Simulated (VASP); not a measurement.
A run of VASP 6.6.1 is set up as follows.

The input INCAR:

```
SYSTEM = Zr2TiC3
PREC     = Accurate       ! precision mode
ENCUT    = 520            ! plane-wave cutoff, eV
EDIFF    = 1E-6           ! SCF threshold, eV
ISMEAR   = 0              ! smearing method
SIGMA    = 0.2            ! smearing width, eV
LREAL    = .FALSE.        ! projectors in reciprocal space
LASPH    = .TRUE.         ! aspherical terms in the spheres
NELM     = 80             ! most SCF steps
ALGO     = Normal         ! electronic algorithm
ISIF     = 2              ! what is computed and relaxed
LWAVE    = .FALSE.        ! write WAVECAR
LCHARG   = .FALSE.        ! write CHGCAR
GGA      = PE             ! functional
NBANDS   = 60             ! bands
```

The input KPOINTS:

```
Automatic mesh
0
G
  6 6 6
  0 0 0
```

The input POSCAR:

```
Zr2TiC3
1.0
   -3.2605551696      3.2613845712     -0.0002217169
    3.2608268509      3.2616543650     -0.0000985722
    1.6301430651     -1.6303568543     -6.8771450567
Zr Ti C
4 2 6
Direct
    0.1634861810     -0.0000077802      0.3269860214
    0.6634377704      0.4999954847      0.3269513535
    0.8365240867      0.9999996594      0.6730193162
    0.3365080483      0.5000107870      0.6730281389
    0.5001426805      0.0000592755      1.0000042573
    0.9998893091      0.5000245405      0.9999971808
    0.3388066196      0.0000140797      0.6775519574
    0.8388102471      0.5000402958      0.6775710853
    0.6612177829     -0.0000140339      0.3224542350
    0.1612273169      0.4999900013      0.3224580328
   -0.0001624860     -0.0000626036     -0.0000116774
    0.5001124433      0.4999502939      0.9999900987
```

Potentials or basis: VASP PAW PBE potentials, release 64 (Zr_sv, Ti_sv, C).

Launch:

```bash
$ cat potpaw_PBE.64/Zr_sv/POTCAR potpaw_PBE.64/Ti_sv/POTCAR potpaw_PBE.64/C/POTCAR > POTCAR
$ mpirun -np 1 vasp_std > vasp.out
```

(1) Predict the band gap on the k mesh.

(2) Estimate the pressure.

(3) Estimate the largest force.

Answers

(1) zero (bands 48 and 49 overlap by 0.58 eV).

(2) 0.3 GPa.

(3) 0.012 eV/Å.

Timing: the PBE single point behind this (12 atoms in its input) took 42 min of wall time on one MPI rank of AMD EPYC 7R13. The host was shared, so the time is rough.
